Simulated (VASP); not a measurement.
Set up this calculation in VASP 6.6.1, as the native input.

| Property | Result |
| --- | --- |
| Task | single point |
| Functional | r2SCAN |
| Potentials or basis | VASP PAW PBE potentials, release 64 (Cs_sv, H) |
| Cutoff | 550 eV |
| k mesh | 6 × 6 × 4 |
| Occupations | gaussian, width 0.01 eV |
| Spin | no spin polarisation |
| Dipole correction | no |
| Further INCAR settings | ALGO = Normal; EDIFF = 1e-06; NBANDS = 18 |

The system is CsH.

```
Cs H
1.0
     5.33937    0.00000    0.00000
    -2.66968    4.62403    0.00000
     0.00000    0.00000    6.35158
Cs H
2 2
Direct
  0.33333 0.66667 0.25000
  0.66667 0.33333 0.75000
  0.66667 0.33333 0.25000
  0.33333 0.66667 0.75000
```

One way to write it, as run:

POSCAR

```
CsH
1.0
    5.3393688854      0.0000000000      0.0000000000
   -2.6696844427      4.6240290949      0.0000000000
    0.0000000000      0.0000000000      6.3515752548
Cs H
2 2
Direct
    0.3333333333      0.6666666667      0.2500000000
    0.6666666667      0.3333333333      0.7500000000
    0.6666666667      0.3333333333      0.2500000000
    0.3333333333      0.6666666667      0.7500000000
```

INCAR.step1

```
SYSTEM = CsH
  ALGO = Normal
  EDIFF = 1E-5
  ENCUT = 550
  GGA = PE
  GGA_COMPAT = .FALSE.
  ISMEAR = 0
  LASPH = .TRUE.
  LCHARG = .FALSE.
  LREAL = .FALSE.
  LWAVE = .TRUE.
  NBANDS = 18
  NELM = 120
  PREC = Accurate
  SIGMA = 0.01
```

INCAR.step2

```
SYSTEM = CsH
  ALGO = Normal
  EDIFF = 1E-6
  ENCUT = 550
  GGA_COMPAT = .FALSE.
  ISIF = 2
  ISMEAR = 0
  ISTART = 1
  LASPH = .TRUE.
  LCHARG = .FALSE.
  LMIXTAU = .TRUE.
  LREAL = .FALSE.
  LWAVE = .FALSE.
  METAGGA = R2SCAN
  NBANDS = 18
  NELM = 120
  PREC = Accurate
  SIGMA = 0.01
```

KPOINTS

```
k-points
0
G
  6 6 4
  0 0 0
```

Potentials or basis: VASP PAW PBE potentials, release 64 (Cs_sv, H).

The run is started by

```bash
$ cat potpaw_PBE.64/Cs_sv/POTCAR potpaw_PBE.64/H/POTCAR > POTCAR
$ cp INCAR.step1 INCAR
$ mpirun -np 1 vasp_std > vasp.out
$ cp INCAR.step2 INCAR
$ mpirun -np 1 vasp_std > vasp.out
```

It gave:

The pressure is 0.0 GPa and the band gap on the k mesh is 3.20 eV (least direct gap 3.37 eV).

Caveat: the PAW data sets were made with another functional, which shifts forces and pressure a little; spin-orbit coupling is left out, which moves the levels of the heavy elements.

It took 4.2 min on 1 thread of Intel Xeon 8481C (shared host), peak memory 0.34 GiB.
